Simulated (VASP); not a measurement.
Runs of VASP 6.6.1 on CuF. Symmetry: P4/mmm, No. 123, tetragonal system. Conventional cell: a = 2.471 Å, b = 2.471 Å, c = 3.417 Å, α = 90.00°, β = 90.00°, γ = 90.00°. Cu (site symmetry 4/mmm) has 8 F at 2.44 Å and 4 Cu at 2.47 Å within 3.2 Å. Within 3.2 Å of F (site symmetry 4/mmm) lie 8 Cu at 2.44 Å and 4 F at 2.47 Å. 

```tsv
level	k mesh	smearing	grid for exact exchange (PRECFOCK)	share of exact exchange	screening parameter	gap on the mesh (eV)	pressure (GPa)
PBE-based screened hybrid	6 × 6 × 4	fermi-dirac 0.05 eV	Normal	0.2	0.2 1/Å	-	(a)
PBE	9 × 9 × 7	gaussian 0.05 eV	-	-	-	none	4.3
PBE	9 × 9 × 7	methfessel-paxton 0.05 eV	-	-	-	none	(b)
r2SCAN0	6 × 6 × 4	fermi-dirac 0.05 eV	Normal	-	-	1.47	-3.9
```

Alike in all rows: task single point; potentials or basis VASP PAW PBE potentials, release 64 (Cu, F); no spin polarisation; cell as given; cutoff (eV) 520.

Task: Estimate the missing entries.

Result: (a) 1.5; (b) 4.4.

Caveats: some runs use coarse meshes; semilocal functionals often make such compounds metallic where correlation or magnetic order opens a gap, which also shifts bond lengths (some runs); the PAW data sets were made with another functional, which shifts forces and pressure a little (some runs).

A k mesh can miss the band edges.

A gap of «none» marks levels without a gap at the run's occupations.

Timing: 4 timed runs behind this (inputs of 2 atoms) took 30 s to 36 min of wall time each, on one MPI rank of various AMD EPYC and Intel Xeon processors. Among them: PBE single point (2 runs), 30 to 34 s each; r2SCAN0 single point, 16 min. Launch command: `mpirun -np 1 vasp_std > vasp.out`. This isn't a like-for-like benchmark. The hosts were shared, so the times are rough.
